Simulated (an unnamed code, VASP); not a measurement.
## One calculation of Zr2Si, two programs

```xyz
3
Lattice="0.0000 3.1886 3.1886 3.1886 0.0000 3.1886 3.1886 3.1886 0.0000" Properties=species:S:1:pos:R:3 pbc="T T T"
Zr    4.7829    4.7829    4.7829
Zr    1.5943    1.5943    1.5943
Si    0.0000    0.0000    0.0000
```

Alike in both runs: functional PBE; k mesh 12 × 12 × 12; occupations gaussian, width 0.1 eV; no spin polarisation.

The unnamed code relaxed the structure, and its values are those at the end. VASP's run is a single point on that final structure, the one shown.

|  | VASP | unnamed code |
| --- | --- | --- |
| version | VASP 6.6.1 | unnamed code |
| potentials or method | VASP PAW PBE potentials, release 64 (Zr_sv, Si), cutoff 520 eV | scalar-relativistic, plane waves, PAW |
| valence electrons in the cell | 28 | 28 |

```tsv
	VASP	unnamed code	unnamed code less VASP
gap on the k mesh at the Fermi level (eV)	none	none	-
pressure (GPa)	0.0	0.0	-0.03
```

A gap of «none» marks a metal or a gap that the smearing closes. With one functional, cell and mesh, what is left measures potentials, basis and numerics.

Time and hardware:

- unnamed code: 6.6 s of wall time on 1 thread of an Intel Xeon Platinum 8488C (Sapphire Rapids), started by `dft run input.yaml --threads 1 --pin off --max-ram 2560MiB --backend cpu --events-out ev --progress --plain --runs-dir out`.

Each time is that of a single run on a host shared with other jobs, which can slow it. The unnamed code's time covers its whole relaxation, of 2 steps. The unnamed code was a development build. These times show the scale of the cost.
